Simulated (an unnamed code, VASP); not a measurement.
## Co: VASP beside the unnamed code

Contents of INCAR:

```
SYSTEM = Co
  PREC = Accurate
  ENCUT = 520
  EDIFF = 1E-6
  ISMEAR = -1
  SIGMA = 0.1
  LREAL = .FALSE.
  LASPH = .TRUE.
  NELM = 150
  ALGO = Normal
  ISIF = 2
  LWAVE = .FALSE.
  LCHARG = .FALSE.
  ISPIN = 2
  MAGMOM = 2.5 2.5 2.5 2.5 2.5 2.5
  LORBIT = 11
  LMAXMIX = 4
  GGA = PS
  NBANDS = 40
```

KPOINTS

```
regular mesh
0
G
  6 6 6
  0 0 0
```

POSCAR

```
Co
1.0
    0.0000000000      3.1291800570      3.1291800570
    3.1291800570      0.0000000000      3.1291800570
    3.1291800570      3.1291800570      0.0000000000
Co
6
Direct
    0.2500000000      0.2500000000      0.2500000000
    0.0000000000      0.0000000000      0.0000000000
    0.6250000000      0.6250000000      0.1250000000
    0.6250000000      0.1250000000      0.6250000000
    0.1250000000      0.6250000000      0.6250000000
    0.6250000000      0.6250000000      0.6250000000
```

Input for the unnamed code:

```yaml
crystal:
  lattice:
    - [0.0, 3.1291800569894135, 3.1291800569894135]
    - [3.1291800569894135, 0.0, 3.1291800569894135]
    - [3.1291800569894135, 3.1291800569894135, 0.0]
  atoms:
    - { symbol: Co, position: [0.25, 0.25, 0.25], spin: 2.5 }
    - { symbol: Co, position: [0.0, 0.0, 0.0], spin: 2.5 }
    - { symbol: Co, position: [0.625, 0.625, 0.125], spin: 2.5 }
    - { symbol: Co, position: [0.625, 0.125, 0.625], spin: 2.5 }
    - { symbol: Co, position: [0.125, 0.625, 0.625], spin: 2.5 }
    - { symbol: Co, position: [0.625, 0.625, 0.625], spin: 2.5 }
basis:
  ecutwfc: 500.0
kpoints:
  mp_grid:
    grid: [6, 6, 6]
hamiltonian:
  xc: pbesol
magnetization:
  spin_polarized: true
scf:
  occupations:
    method: fermi_dirac
output:
  stress: true
```

Alike in both runs: task single point; functional PBEsol; k mesh 6 × 6 × 6; collinear spin.

```csv
,VASP,unnamed code
version,VASP 6.6.1,unnamed code
potentials or method,"VASP PAW PBE potentials, release 64 (Co), cutoff 520 eV","plane waves, PAW"
occupations,"fermi-dirac, width 0.1 eV",fermi-dirac
valence electrons in the cell,54,102
```

```csv
,VASP,unnamed code,unnamed code less VASP
pressure (GPa),15.8,17.0,+1.28
net moment per atom (μB),1.52,1.53,+0.005
size of the moment on the site where the two differ most (μB),1.45,1.51,+0.060
```

VASP's potentials were made for PBE, not for PBEsol. Site moments also hang on the region over which each program counts them. VASP's potentials hold 54 valence electrons a cell and the unnamed code's 102, so a difference there can come from the potentials and not from the codes.
